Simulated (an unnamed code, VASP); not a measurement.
# Sn: VASP beside the unnamed code

Contents of INCAR:

```
  PREC = Accurate
  ENCUT = 520
  EDIFF = 1E-6
  ISMEAR = -1
  SIGMA = 0.1
  LREAL = F
  LASPH = T
  NELM = 80
  ALGO = Normal
  ISIF = 2
  LWAVE = F
  LCHARG = T
  GGA = PE
  LELF = T
  LVHAR = T
  NBANDS = 21
```

KPOINTS

```
Automatic mesh
0
Gamma
  14 14 14
```

POSCAR

```
Sn
1.0
    0.0000000000      3.3289000152      3.3289000152
    3.3289000152      0.0000000000      3.3289000152
    3.3289000152      3.3289000152      0.0000000000
Sn
2
Direct
    0.5000000000      0.5000000000      0.5000000000
    0.7500000000      0.7500000000      0.7500000000
```

Input for the unnamed code:

```yaml
crystal:
  lattice:
    - [0.0, 3.3289000152, 3.3289000152]
    - [3.3289000152, 0.0, 3.3289000152]
    - [3.3289000152, 3.3289000152, 0.0]
  atoms:
    - { symbol: Sn, position: [0.5, 0.5, 0.5] }
    - { symbol: Sn, position: [0.75, 0.75, 0.75] }
hamiltonian:
  xc: pbe
  pseudopotentials:
    kind: paw
    paw:
      Sn: "pseudopotentials/Sn.paw"
basis:
  ecutwfc: 420
  fft_grid_basis: typed
kpoints:
  mp_grid: { grid: [14, 14, 14], shift: [0, 0, 0] }
magnetization:
  spin_polarized: false
scf:
  occupations: { method: fermi_dirac, width: 0.1 }
output:
  stress: true
```

Alike in both runs: task single point; functional PBE; k mesh 14 × 14 × 14; occupations fermi-dirac, width 0.1 eV; no spin polarisation.

|  | VASP | unnamed code |
| --- | --- | --- |
| version | VASP 6.6.1 | unnamed code |
| potentials or method | VASP PAW PBE potentials, release 64 (Sn_d) | plane waves (420 eV) with PAW, scalar-relativistic |
| plane-wave cutoff (eV) | 520 | 420 |
| valence electrons in the cell | 28 | 28 |

|  | VASP | unnamed code | unnamed code less VASP |
| --- | --- | --- | --- |
| pressure (GPa) | -0.1 | 0.0 | +0.04 |

With one functional, cell and mesh, what is left measures potentials, basis and numerics.
